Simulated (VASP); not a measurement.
# InP (F-43m) in VASP: G0W0 quasiparticle levels with PBE

Aim: the G0W0 quasiparticle levels of InP with PBE.

Program: VASP 6.6.1. These are calculated values, not measurements. Logs are shortened: lines on timing, memory, paths and dates and some standing lists are left out, and cuts for length are marked.

### Step 1. The cell of the first run

Symmetry: F-43m, No. 216, cubic system. The conventional cell has a = 5.960 Å, b = 5.960 Å, c = 5.960 Å, α = 90.00°, β = 90.00°, γ = 90.00°. Within 3.4 Å of In (site symmetry -43m) lie 4 P at 2.58 Å. P (site symmetry -43m) has 4 In at 2.58 Å within 3.4 Å.

### Step 2. G0W0 quasiparticle levels, PBE

Input file POSCAR:

```
InP
1.0
    0.0000000000      2.9798940533      2.9798940533
    2.9798940533      0.0000000000      2.9798940533
    2.9798940533      2.9798940533      0.0000000000
In P
1 1
Direct
    0.0000000000      0.0000000000      0.0000000000
    0.7500000000      0.7500000000      0.7500000000
```

Input file INCAR.step1:

```
SYSTEM = InP
  PREC = Accurate
  ENCUT = 500
  EDIFF = 1E-8
  ISMEAR = 0
  SIGMA = 0.01
  LREAL = .FALSE.
  LASPH = .TRUE.
  NELM = 60
  ALGO = Normal
  LWAVE = .TRUE.
  LCHARG = .FALSE.
  GGA = PE
```

Input file INCAR.step2:

```
SYSTEM = InP
  PREC = Accurate
  ENCUT = 500
  EDIFF = 1E-8
  ISMEAR = 0
  SIGMA = 0.01
  LREAL = .FALSE.
  LASPH = .TRUE.
  NELM = 1
  ALGO = Exact
  LWAVE = .TRUE.
  LCHARG = .FALSE.
  GGA = PE
  NBANDS = 229
  LOPTICS = .TRUE.
  ISTART = 1
```

Input file INCAR.step3:

```
SYSTEM = InP
  PREC = Accurate
  ENCUT = 500
  EDIFF = 1E-8
  ISMEAR = 0
  SIGMA = 0.01
  LREAL = .FALSE.
  LASPH = .TRUE.
  ALGO = EVGW0
  LWAVE = .FALSE.
  LCHARG = .FALSE.
  GGA = PE
  NELMGW = 1
  NBANDS = 229
  ENCUTGW = 150.0
  NOMEGA = 96
  PRECFOCK = Fast
  ISTART = 1
  NBANDSGW = 17
  OMEGAMAX = 30
```

Input file KPOINTS:

```
regular mesh
0
G
  4 4 4
  0 0 0
```

Potentials or basis: VASP PAW PBE potentials, release 64 (In_d_GW, P_GW).

Command:

```console
$ cat potpaw_PBE.64/In_d_GW/POTCAR potpaw_PBE.64/P_GW/POTCAR > POTCAR
$ cp INCAR.step1 INCAR
$ mpirun -np 1 vasp_std > vasp.out
$ cp INCAR.step2 INCAR
$ mpirun -np 1 vasp_std > vasp.out
$ cp INCAR.step3 INCAR
$ mpirun -np 1 vasp_std > vasp.out
```

OUTCAR:

```text
SYSTEM = InP
   PREC = Accurate
   ENCUT = 500
   EDIFF = 1E-8
   ISMEAR = 0
   LREAL = .FALSE.
   LASPH = .TRUE.
   GGA = PE
   NELMGW = 1
   ENCUTGW = 150.0
   PRECFOCK = Fast
   ISTART = 1

 ion  position               nearest neighbor table
   1  0.000  0.000  0.000-   2 2.58   2 2.58   2 2.58   2 2.58
   2  0.750  0.750  0.750-   1 2.58   1 2.58   1 2.58   1 2.58

  LATTYP: Found a face centered cubic cell.
 ALAT       =     5.9597881066

  Lattice vectors:

 A1 = (   0.0000000000,   2.9798940533,   2.9798940533)
 A2 = (   2.9798940533,   0.0000000000,   2.9798940533)
 A3 = (   2.9798940533,   2.9798940533,   0.0000000000)

Analysis of symmetry for initial positions (statically):
=====================================================================
 Subroutine PRICEL returns:
 Original cell was already a primitive cell.

 Routine SETGRP: Setting up the symmetry group for a
 face centered cubic supercell.

 Subroutine GETGRP returns: Found 24 space group operations
 (whereof 24 operations were pure point group operations)
 out of a pool of 48 trial point group operations.

The static configuration has the point symmetry T_d .

Analysis of symmetry for dynamics (positions and initial velocities):
=====================================================================
 Subroutine PRICEL returns:
 Original cell was already a primitive cell.

 Routine SETGRP: Setting up the symmetry group for a
 face centered cubic supercell.

 Subroutine GETGRP returns: Found 24 space group operations
 (whereof 24 operations were pure point group operations)
 out of a pool of 48 trial point group operations.

The dynamic configuration has the point symmetry T_d .

 Subroutine INISYM returns: Found 24 space group operations
 (whereof 24 operations are pure point group operations),
 and found     1 'primitive' translations

----------------------------------------------------------------------------------------

                                     Primitive cell

  volume of cell :      52.9215

  direct lattice vectors                    reciprocal lattice vectors
[... 44 lines left out ...]
  0.000000  0.000000  0.000000      1.000000
  0.250000  0.000000  0.000000      8.000000
  0.500000  0.000000  0.000000      4.000000
  0.250000  0.250000  0.000000      6.000000
  0.500000  0.250000  0.000000     24.000000
 -0.250000  0.250000  0.000000     12.000000
  0.500000  0.500000  0.000000      3.000000
 -0.250000  0.500000  0.250000      6.000000
   k-points           NKPTS =      8   k-points in BZ     NKDIM =     64   number of bands    NBANDS=    229
   number of dos      NEDOS =    301   number of ions     NIONS =      2
   total plane-waves  NPLWV =  32768
   dimension x,y,z NGX =    32 NGY =   32 NGZ =   32
   dimension x,y,z NGXF=    64 NGYF=   64 NGZF=   64
   ions per type =               1   1
   NGX,Y,Z   is equivalent  to a cutoff of  12.62, 12.62, 12.62 a.u.
   NGXF,Y,Z  is equivalent  to a cutoff of  25.25, 25.25, 25.25 a.u.
 SYSTEM =  InP
   PREC   = accura    normal or accurate (medium, high low for compatibility)
   ISTART =      1    job   : 0-new  1-cont  2-samecut
   ICHARG =      0    charge: 1-file 2-atom 10-const
   ISPIN  =      1    spin polarized calculation?
   LNONCOLLINEAR =      F non collinear calculations
   LSORBIT =      F    spin-orbit coupling
   LASPH  =      T    aspherical Exc in radial PAW
   ENCUT  =  500.0 eV  36.75 Ry    6.06 a.u.   7.68  7.68  7.68*2*pi/ulx,y,z
   NELM   =     60;   NELMIN=  2; NELMDL=  0     # of ELM steps
   EDIFF  = 0.1E-07   stopping-criterion for ELM
   LREAL  =      F    real-space projection
   EDIFFG = 0.1E-06   stopping-criterion for IOM
   NSW    =      0    number of steps for IOM
   IBRION =     -1    ionic relax: 0-MD 1-quasi-New 2-CG
   NFREE  =      0    steps in history (QN), initial steepest desc. (CG)
   ISIF   =      0    stress and relaxation
   ISYM   =      3    0-nonsym 1-usesym 2-fastsym
   POTIM  = 0.5000    time-step for ionic-motion
   TEBEG  =    0.0;   TEEND  =   0.0 temperature during run
   PSTRESS=    0.0 pullay stress
   NELECT =      18.0000    total number of electrons
   NUPDOWN=      -1.0000    fix difference up-down
   EMIN   =  10.00;   EMAX   =-10.00  energy-range for DOS
   EFERMI =   0.00;   METHOD = LEGACY
   ISMEAR =     0;   SIGMA  =   0.01  broadening in eV -4-tet -1-fermi 0-gaus
   EFERMI_NEDOS =   21; number of points for ismear=-14 and -15
   IALGO  =     38    algorithm
   IMIX   =      4    mixing-type and parameters
     AMIX     =   0.40;   BMIX     =  1.00
     AMIX_MAG =   1.60;   BMIX_MAG =  1.00
  volume/ion in A,a.u.               =      26.46       178.57
  Fermi-wavevector in a.u.,A,eV,Ry     =   1.142760  2.159502 17.767839  1.305899
  Thomas-Fermi vector in A             =   2.279457
   LORBIT       =      0    0 simple, 1 ext, 2 COOP (PROOUT), +10 PAW based schemes
   GGA     = PE    functional components
   LHFCALC =     T    Hartree Fock is set to
   PRECFOCK=fast      Normal, Fast or Accurate (Low or Medium for compatibility)
   ENCUT4O =  -1.0   cutoff for four orbital integrals eV
   NKREDX  =     1    reduce k-point grid by
   NKREDY  =     1    reduce k-point grid by
   NKREDZ  =     1    reduce k-point grid by
   AEXX    =    1.0000 exact exchange contribution
   HFSCREEN=    0.0000 screening length (either q_TF or 0.3 A-1)
   HFSCREENC=   0.0000 screening length for correlation (either q_TF or 0.3 A-1)
   ENCUTFOCK=  -1.0 apply spherical cutoff to Coloumb kernel
   IVDW    =     0    specifies the selected vdW correction
   LEPSILON=     F    determine dielectric tensor
   LRPA    =     F    only Hartree local field effects (RPA)
   LRPAFORCE           =     F    calculate RPA forces
   ENCUTGW             = 150.0    cutoff for response function in eV
   ENCUTGWSOFT         = 120.0    soft cutoff for Coulomb kernel in GW response function in eV
   ENCUTLF             =  -1.0    cutoff for local field effects
   NELMGW              =     1    number of iterations in solving QP/BSE equation
   NELMHF              =     1    number of iterations in the inner HF iteration
   NKREDLFX            =     1    NKREDLFY  =   1   NKREDLFZ  =   1
 non-spin polarized calculation
 Gauss-broadening in eV      SIGMA  =   0.01
  energy-cutoff  :      500.00
  volume of cell :       52.92
 maximum number of plane-waves:      1363
 NGX is ok and might be reduce to    32
   NGX = 15   NGY = 15   NGZ = 15
 maximum number of plane-waves:       229
 NGX is ok and might be reduce to    18

 QP shifts <psi_nk| G(iteration)W_0 |psi_nk>: iteration 1
 for sc-GW calculations column KS-energies equals QP-energies in previous step
 and V_xc(KS)=  KS-energies - (<T + V_ion + V_H > + <T+V_H+V_ion>^1  + <V_x>^1)

 k-point   1 :       0.0000    0.0000    0.0000
  band No.  KS-energies  QP-energies   sigma(KS)   V_xc(KS)     V^pw_x(r,r')   Z            occupation Imag(sigma)

      1     -10.6722     -12.7419     -19.6018     -16.6070     -25.3415       0.6911       2.0000       0.2431
      2     -10.6722     -12.7419     -19.6018     -16.6070     -25.3415       0.6911       2.0000       0.2431
      3     -10.6722     -12.7419     -19.6018     -16.6070     -25.3415       0.6911       2.0000       0.2431
      4     -10.5463     -12.6438     -19.7144     -16.6841     -25.3573       0.6922       2.0000       0.1735
      5     -10.5463     -12.6438     -19.7144     -16.6841     -25.3573       0.6922       2.0000       0.1735
      6      -7.7031      -8.0777     -11.8567     -11.2354     -18.1148       0.6030       2.0000       0.9520
[... 143 lines left out ...]
      3     -10.5918     -12.6796     -19.6944     -16.6851     -25.4051       0.6938       2.0000       0.2252
      4     -10.5625     -12.6503     -19.6904     -16.6676     -25.3473       0.6907       2.0000       0.1793
      5     -10.5333     -12.6313     -19.7196     -16.6948     -25.3721       0.6936       2.0000       0.1766
      6      -5.4712      -5.9178     -13.1130     -12.4415     -18.5670       0.6649       2.0000       0.7375
[... 9 lines left out ...]
     16      15.2432      15.3832     -10.1968     -10.3894      -3.9428       0.7273       0.0000      -0.5834
     17      15.2578      15.1561      -9.3128      -9.1749      -3.3323       0.7381       0.0000      -0.5777
```

OUTCAR.step2:

```text
SYSTEM = InP
   PREC = Accurate
   ENCUT = 500
   EDIFF = 1E-8
[... 730 lines left out ...]
  --------------------------------------------------------------------------------------------------------------
     0.00000   144.47229   144.47229   144.47229     0.00000    -0.00000    -0.00000
     1.84867    27.37631    27.37631    27.37631     0.00000    -0.00000    -0.00000
     3.69733    30.83819    30.83819    30.83819    -0.00000     0.00000    -0.00000
     5.54600    -5.27517    -5.27517    -5.27517    -0.00000    -0.00000     0.00000
     7.39467    -2.02955    -2.02955    -2.02955     0.00000     0.00000     0.00000
     9.24333    -4.35247    -4.35247    -4.35247    -0.00000     0.00000    -0.00000
[... 92 lines left out ...]
   181.16936     0.97766     0.97766     0.97766    -0.00000    -0.00000     0.00000
   183.01802     0.97824     0.97824     0.97824    -0.00000    -0.00000     0.00000
```

Wall time 21 min (1 thread of Intel Xeon 8259CL, shared host); peak memory 0.69 GiB.

Results:

```yaml
Quasiparticle_gap: 0.93 eV
Least_direct_quasiparticle_gap: 0.93 eV
Band_gap_of_the_starting_levels_on_the_mesh: 0.42 eV
Least_direct_gap_of_the_starting_levels_on_the_mesh: 0.42 eV
```

Caveat: the k points lie up to 0.46 Å⁻¹ apart; bands, screening cutoff and mesh are small and nothing is extrapolated, so the quasiparticle values aren't converged; spin-orbit coupling is left out, which moves the levels of the heavy elements.
